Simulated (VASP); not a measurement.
# MoN2 (R3m) in VASP: a series of runs, part 2 of 2

VASP 6.6.1. Earlier steps stand in the parts before.

### Step 3. Relaxation of cell and atoms, PBE+D3(BJ)

This run uses another cell than the first one, of 11.47 Å³/atom.

INCAR reads:

```
ALGO = Normal ; EDIFF = 1E-7
EDIFFG = -0.002 ; ENCUT = 520
GGA = PE ; IBRION = 2
ISIF = 3 ; ISMEAR = 0
IVDW = 12 ; LASPH = True
LCHARG = False ; LREAL = False
LWAVE = False ; NELM = 60
NSW = 80 ; PREC = Accurate
SIGMA = 1.0
```

KPOINTS reads:

```
k-points
0
Gamma
  12 12 12
```

POSCAR reads:

```
MoN2                                    
1.0
    1.4859246154      0.8578989729      4.4999527776
   -1.4859246154      0.8578989729      4.4999527776
   -0.0000000000     -1.7157979546      4.4999527774
  Mo              N             
     1     2
Direct
     0.9980272746545457    0.9980272746545457    0.9980272746536191
     0.2487291353417249    0.2487291353417249    0.2487291353419770
     0.4132435900037334    0.4132435900037334    0.4132435900044073
```

Potentials or basis: VASP PAW PBE potentials, release 64 (Mo_sv, N).

The run is started by

```console
$ cat potpaw_PBE.64/Mo_sv/POTCAR potpaw_PBE.64/N/POTCAR > POTCAR
$ mpirun -np 1 vasp_std > vasp.out
```

OUTCAR:

```text
EDIFF = 1E-7
   EDIFFG = -0.002
   ENCUT = 520
   GGA = PE
   IBRION = 2
   ISIF = 3
   ISMEAR = 0
   IVDW = 12
   LASPH = True
   LREAL = False
   NELM = 60
   NSW = 80
   PREC = Accurate
 IVDW          = 12

 ion  position               nearest neighbor table
   1  0.998  0.998  0.998-   3 2.04   3 2.04   3 2.04   2 2.05   2 2.05   2 2.05
   2  0.249  0.249  0.249-   1 2.05   1 2.05   1 2.05
   3  0.413  0.413  0.413-   1 2.04   1 2.04   1 2.04

  LATTYP: Found a trigonal (rhomboedric) cell.
 ALAT       =     4.8159669445
 COS(alpha) =     0.8096045549

  Lattice vectors:

 A1 = (   1.4859246154,   0.8578989729,   4.4999527776)
 A2 = (  -1.4859246154,   0.8578989729,   4.4999527776)
 A3 = (   0.0000000000,  -1.7157979546,   4.4999527774)

Analysis of symmetry for initial positions (statically):
=====================================================================
 Subroutine PRICEL returns:
 Original cell was already a primitive cell.

 Routine SETGRP: Setting up the symmetry group for a
 trigonal (rhombohedral) supercell.

 Subroutine GETGRP returns: Found  6 space group operations
 (whereof  6 operations were pure point group operations)
 out of a pool of 12 trial point group operations.

The static configuration has the point symmetry C_3v.

[... 160 lines left out ...]
  ---------------------------------------------------
  free energy    TOTEN  =       -26.81326636 eV

  energy without entropy =      -25.91535893  energy(sigma->0) =      -26.36431264

------------------------ aborting loop because EDIFF is reached ----------------------------------------

 Edisp (eV)   -0.82278

 E8    (eV) :    -0.3171
[... 108 lines left out ...]
  FREE ENERGIE OF THE ION-ELECTRON SYSTEM (eV)
  ---------------------------------------------------
  free  energy   TOTEN  =       -27.6360514309 eV

  energy  without entropy=      -26.7379620455  energy(sigma->0) =      -27.18700674

[... ionic steps 4 to 10 ...]

--------------------------------------- Ionic step       11  -------------------------------------------

 number of electron      23.9999999 magnetization

------------------------ aborting loop because EDIFF is reached ----------------------------------------
[... 77 lines left out ...]
--------------------------------------- Ionic step       13  -------------------------------------------

 number of electron      23.9999999 magnetization

 Free energy of the ion-electron system (eV)
  ---------------------------------------------------
  ext. energy  EPLUGINS =         0.00000000
  ---------------------------------------------------
  free energy    TOTEN  =       -26.81471606 eV

  energy without entropy =      -25.91644680  energy(sigma->0) =      -26.36558143

 E-fermi :   6.8191     XC(G=0): -11.6932

 val. band max:        6.8181987019   @ k =  -0.3333  -0.3333   0.2500
 cond. band min:       6.8198595018   @ k =  -0.4167   0.3333   0.0833
 fundamental gap:      0.0016607998
 Fermi energy:         6.8191322912

 k-point     1 :       0.0000    0.0000    0.0000
  band No.  band energies     occupation
      1     -54.7827      2.00000
      2     -28.8899      2.00000
      3     -28.5864      2.00000
      4     -28.5864      2.00000
      5      -9.3175      2.00000
      6      -5.5093      2.00000
[... 433 lines left out ...]
      3     -28.8879      2.00000
      4     -28.7214      2.00000
      5      -7.5354      2.00000
      6      -6.5229      2.00000
[... 8 lines left out ...]
     15      10.9739      0.00000
     16      12.0373      0.00000

 [... further k-points ...]

------------------------ aborting loop because EDIFF is reached ----------------------------------------

 Edisp (eV)   -0.82135

 E8    (eV) :    -0.3165
[... 26 lines left out ...]
  FREE ENERGIE OF THE ION-ELECTRON SYSTEM (eV)
  ---------------------------------------------------
  free  energy   TOTEN  =       -27.6360623945 eV

  energy  without entropy=      -26.7377931273  energy(sigma->0) =      -27.18692776

 reached required accuracy - stopping structural energy minimisation
```

OSZICAR:

```text
N       E                     dE             d eps       ncg     rms          rms(c)
DAV:   1     0.176777093406E+03    0.17678E+03   -0.14024E+04  6072   0.150E+03
DAV:   2    -0.276586312062E+02   -0.20444E+03   -0.20243E+03  8040   0.397E+02
DAV:   3    -0.330507221189E+02   -0.53921E+01   -0.53346E+01  6824   0.695E+01
[... 107 lines left out ...]
       N       E                     dE             d eps       ncg     rms          rms(c)
DAV:   1    -0.268147163763E+02   -0.26878E-04   -0.10435E-05  6048   0.332E-02    0.573E-03
DAV:   2    -0.268147163667E+02    0.96329E-08   -0.44328E-06  6280   0.142E-02    0.362E-03
DAV:   3    -0.268147161008E+02    0.26587E-06   -0.14159E-06  6216   0.651E-03    0.109E-03
DAV:   4    -0.268147160648E+02    0.36072E-07   -0.13692E-07  3040   0.323E-03
  13 F= -.27636062E+02 E0= -.27186928E+02  d E =-.600780E-06
```

CONTCAR:

```text
MoN2
   1.00000000000000
     1.4863728725043879    0.8581577742555779    4.5041644582200426
    -1.4863728725043879    0.8581577742555779    4.5041644582200426
     0.0000000000000000   -1.7163155573217324    4.5041644580213669
  Mo              N
     1     2
Direct
     0.9980253091357200    0.9980253091357200    0.9980253091347892
     0.2488294204457998    0.2488294204457998    0.2488294204460484
     0.4131452704184839    0.4131452704184839    0.4131452704191589

  0.00000000E+00  0.00000000E+00  0.00000000E+00
  0.00000000E+00  0.00000000E+00  0.00000000E+00
  0.00000000E+00  0.00000000E+00  0.00000000E+00
```

It took 12 min on 1 thread of AMD EPYC 9R45 (Zen 5), shared host; peak memory 0.26 GiB.

Results:

```
Free energy                           : -27.6361 eV
Relaxed volume                        : 11.49 Å³/atom
Relaxed cell                          : a = 4.820 Å, b = 4.820 Å, c = 4.820 Å, α = 35.92°, β = 35.92°, γ = 35.92°
Space group after relaxing (to 0.1 Å) : R3m (No. 160)
Energy gained by relaxing             : 0.0 meV/atom
Ionic steps                           : 13
Pressure after relaxing               : 0.0 GPa
Band gap on the k mesh                : zero (bands 12 and 13 overlap by 1.91 eV)
Dispersion energy per atom            : -0.274 eV
```

Final structure:
```
CELL_PARAMETERS angstrom
1.48637 0.85816 4.50416
-1.48637 0.85816 4.50416
0.00000 -1.71632 4.50416
ATOMIC_POSITIONS crystal
Mo 0.99803 0.99803 0.99803
N 0.24883 0.24883 0.24883
N 0.41315 0.41315 0.41315
```

Caveat: so wide a smearing shifts energies and pressures.
